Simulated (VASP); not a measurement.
## PbSO: single point with r2SCAN

Slab: PbSO, a slab with vacuum.

```xyz
3
Lattice="3.4797 0.0000 0.0000 -1.7399 3.0136 0.0000 0.0000 0.0000 29.7807" Properties=species:S:1:pos:R:3 pbc="T T T"
Pb    0.0000    2.0090    9.2324
O     1.7399    1.0045   10.3326
S     1.7399    1.0045    7.4351
```

| Property | Result |
| --- | --- |
| Program | VASP 6.6.1 |
| Task | single point |
| Functional | r2SCAN |
| Potentials or basis | VASP PAW PBE potentials, release 64 (Pb_d, O, S) |
| Cutoff | 520 eV |
| k mesh | 12 × 12 × 1 |
| Occupations | fermi-dirac, width 0.02 eV |
| Spin | no spin polarisation |
| Dipole correction | yes |
| Further INCAR settings | ALGO = Normal; EDIFF = 1e-06; NBANDS = 20 |

| Quantity | Value |
| --- | --- |
| Largest force | 0.072 eV/Å |
| Band gap on the k mesh | zero (band 13 reaches -4.45 eV, above the bottom of band 14 at -4.53 eV) |

Forces on the atoms (eV/Å):
```
Pb   0.000  0.000 -0.063
O    0.000  0.000  0.072
S    0.000  0.000 -0.009
```

Levels at points of the mesh, in eV from the Fermi level:
```tsv
k point	band 10	band 11	band 12	band 13	band 14	band 15	band 16	band 17
(0.00, 0.00, 0.00)	-2.51	-1.71	-0.75	0.11	0.11	5.04	6.37	6.74
(0.50, 0.00, 0.00)	-3.93	-3.41	-0.95	-0.72	0.48	3.42	6.14	7.58
```

It took 12 min on 1 thread of Intel(R) Xeon(R) Platinum 8375C CPU @ 2.90GHz (Ice Lake) (shared host), peak memory 0.52 GiB.

Caveat: the PAW data sets were made with another functional, which shifts forces and pressure a little; spin-orbit coupling is left out, which moves the levels of the heavy elements.
